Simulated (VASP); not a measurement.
# Al12HC: single point with PBEsol

Al12HC, a slab with vacuum:

```xyz
14
Lattice="5.7276 0.0000 0.0000 2.8638 4.9602 0.0000 0.0000 0.0000 16.6765" Properties=species:S:1:pos:R:3 pbc="T T T"
Al    1.4319    0.8267    1.0000
Al    4.2957    0.8267    1.0000
Al    2.8638    3.3068    1.0000
Al    5.7276    3.3068    1.0000
Al   -0.0441    1.6499    3.1498
Al    2.8541    1.7146    3.1285
Al    1.4591    4.0794    3.1039
Al    4.2598    4.0795    3.0926
Al    0.0758   -0.0501    5.2574
Al    2.9742    0.0658    5.1701
Al    1.3751    2.5151    5.2470
Al    4.3509    2.5543    5.2534
C     2.8440    3.2342    6.3361
H     3.3320    1.3666    6.3839
```

* Program: VASP 6.6.1
* Task: single point
* Functional: PBEsol
* Potentials or basis: VASP PAW PBE potentials, release 64 (Al, C, H)
* Cutoff: 520 eV
* k mesh: 1 × 1 × 1
* Occupations: fermi-dirac, width 0.05 eV
* Spin: no spin polarisation

```
Largest force          : 0.556 eV/Å
Band gap on the k mesh : zero (an odd number of electrons rules out a gap without spin polarisation)
```

Forces on the atoms (eV/Å):
```
Al   0.416  0.243  0.278
Al  -0.520 -0.054 -0.040
Al  -0.044 -0.250 -0.476
Al   0.148  0.064  0.212
Al   0.000 -0.001 -0.002
Al  -0.001 -0.004 -0.002
Al  -0.003  0.002 -0.003
Al   0.004  0.003 -0.003
Al   0.000  0.014  0.002
Al  -0.001  0.001  0.010
Al  -0.014 -0.007  0.000
Al   0.014 -0.008  0.002
C    0.001  0.001  0.022
H   -0.001 -0.003  0.000
```

Levels at points of the mesh, in eV from the Fermi level:
```
           k point  band 18  band 19  band 20  band 21  band 22  band 23
(0.00, 0.00, 0.00)    -1.29    -1.20    -0.38     0.00     0.37     0.48
```

Wall time 63 s on 1 thread of Intel Xeon 8481C, on a shared host, peak memory 0.6 GiB.

Caveat: the k points lie up to 1.27 Å⁻¹ apart, too coarse for converged energies and pressures of a metal; there is no dipole correction, which matters where the two faces differ; the PAW data sets were made with another functional, which shifts forces and pressure a little.
